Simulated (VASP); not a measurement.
Here is a VASP 6.6.1 calculation.

INCAR

```
SYSTEM = Be2SeO2
ALGO = Normal ; EDIFF = 1E-6
ENCUT = 600 ; GGA = PE
GGA_COMPAT = .FALSE. ; ISIF = 2
ISMEAR = 0 ; LASPH = .TRUE.
LCHARG = .FALSE. ; LREAL = .FALSE.
LWAVE = .FALSE. ; NBANDS = 19
NELM = 120 ; PREC = Accurate
SIGMA = 0.1
```

The input KPOINTS:

```
k-points
0
G
  6 6 2
  0 0 0
```

File POSCAR:

```
Be2SeO2
1.0
    2.7096752931      0.0000000000      0.0000000000
   -1.3548376466      2.3466476398      0.0000000000
    0.0000000000      0.0000000000     11.8876333247
Be Se O
2 1 2
Direct
    0.0000000000      0.0000000000      0.3268153287
    0.0000000000      0.0000000000      0.6731846713
    0.0000000000      0.0000000000      0.0000000000
    0.3333333333      0.6666666667      0.6728678180
    0.3333333333      0.6666666667      0.3271321820
```

Potentials or basis: VASP PAW PBE potentials, release 64 (Be, Se, O).

Command:

```console
$ cat potpaw_PBE.64/Be/POTCAR potpaw_PBE.64/Se/POTCAR potpaw_PBE.64/O/POTCAR > POTCAR
$ mpirun -np 1 vasp_std > vasp.out
```

What does it give for the pressure?

0.0 GPa.

Estimate the band gap on the k mesh.

zero (bands 11 and 12 overlap by 4.54 eV).

Predict the largest force.

0.003 eV/Å.

Forces in eV/Å, atoms in the order of the input:
```
Be   0.000  0.000  0.003
Be   0.000  0.000 -0.003
Se   0.000  0.000  0.000
O    0.000  0.000  0.003
O    0.000  0.000 -0.003
```

Caveat: the k points lie up to 0.45 Å⁻¹ apart, too coarse for converged energies and pressures of a metal.

The PBE single point behind this (5 atoms in its input) took 32 s (wall time) on one MPI rank of Intel Xeon 8481C. The host was shared with other jobs, which can slow a run.
